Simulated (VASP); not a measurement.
A run of VASP 6.6.1 is set up as follows.

File INCAR:

```
SYSTEM = TaS2
PREC = Accurate ; ENCUT = 400
EDIFF = 1E-6 ; ISMEAR = 0
SIGMA = 0.04 ; LREAL = .False.
LASPH = .True. ; NELM = 120
ALGO = Normal ; ISIF = 2
LWAVE = .False. ; LCHARG = .False.
LDIPOL = .True. ; IDIPOL = 3
DIPOL = 0.5 0.5 0.430 ; GGA = PE
NBANDS = 18 ; GGA_COMPAT = .False.
NELMDL = -8
```

Contents of KPOINTS:

```
regular mesh
0
Gamma
  12 12 1
  0 0 0
```

File POSCAR:

```
TaS2
1.0
    3.2593666349      0.0000000000      0.0000000000
   -1.6296833174      2.8226943061      0.0000000000
    0.0000000000      0.0000000000     21.3200000000
S Ta
2 1
Direct
    0.6666666667      0.3333333333      0.3553284600
    0.6666666667      0.3333333333      0.5039094777
    0.3333333333      0.6666666667      0.4296891840
```

Potentials or basis: VASP PAW PBE potentials, release 64 (S, Ta_pv).

Command:

```console
$ cat potpaw_PBE.64/S/POTCAR potpaw_PBE.64/Ta_pv/POTCAR > POTCAR
$ mpirun -np 1 vasp_std > vasp.out
```

Task: Predict the band gap on the k mesh.

Result: Zero (an odd number of electrons rules out a gap without spin polarisation).

Task: Predict the largest force.

Result: 0.120 eV/Å.

Forces on the atoms (eV/Å):
```
S    0.000  0.000 -0.082
S    0.000  0.000  0.120
Ta   0.000  0.000 -0.038
```

Caveat: spin-orbit coupling is left out, which moves the levels of the heavy elements; an odd number of electrons without spin polarisation forces a metal; a magnetic or distorted state may lie lower.

Run time: the PBE single point behind this (3 atoms in its input) took 51 s (wall time) on one MPI rank of Intel Xeon Platinum 8375C (Ice Lake). The host was shared with other jobs.
